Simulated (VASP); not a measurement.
Input of a VASP 6.6.1 run:

The input INCAR:

```
SYSTEM = Cr
PREC = Accurate ; ENCUT = 520
EDIFF = 1E-6 ; ISMEAR = 0
SIGMA = 0.15 ; LREAL = .FALSE.
LASPH = .TRUE. ; NELM = 60
ALGO = Fast ; ISIF = 2
LWAVE = .FALSE. ; LCHARG = .FALSE.
GGA = PS ; NBANDS = 12
```

Contents of KPOINTS:

```
regular mesh
0
G
  24 24 24
  0 0 0
```

Contents of POSCAR:

```
Cr
1.0
   -1.3698525000      1.3698525000      1.4779987500
    1.3698525000     -1.3698525000      1.4779987500
    1.3698525000      1.3698525000     -1.4779987500
Cr
1
Direct
    0.0000000000      0.0000000000      0.0000000000
```

Potentials or basis: VASP PAW PBE potentials, release 64 (Cr_pv).

Launch:

```console
$ cat potpaw_PBE.64/Cr_pv/POTCAR > POTCAR
$ mpirun -np 1 vasp_std > vasp.out
```

**Question.** Estimate the pressure.

**Answer.** 1.9 GPa.

**Question.** Estimate the band gap on the k mesh.

**Answer.** Zero (band 6 reaches 13.93 eV, above the bottom of band 7 at 10.67 eV).

Stress tensor (GPa, compression positive):
```
 10.76   0.00   0.00
  0.00  10.76   0.00
  0.00   0.00 -15.88
```

Caveat: the cell differs from its parent crystal (strain -0.050 along x and y, +0.025 along z); the PAW data sets were made with another functional, which shifts forces and pressure a little; the run has no spin polarisation. Spin polarisation is off, so any magnetic state and its effect on volume and gap are missing.

The PBEsol single point behind this took 2.4 min (wall time) on one MPI rank of Intel Xeon Platinum 8375C (Ice Lake). The host was shared with other jobs, which can slow a run.
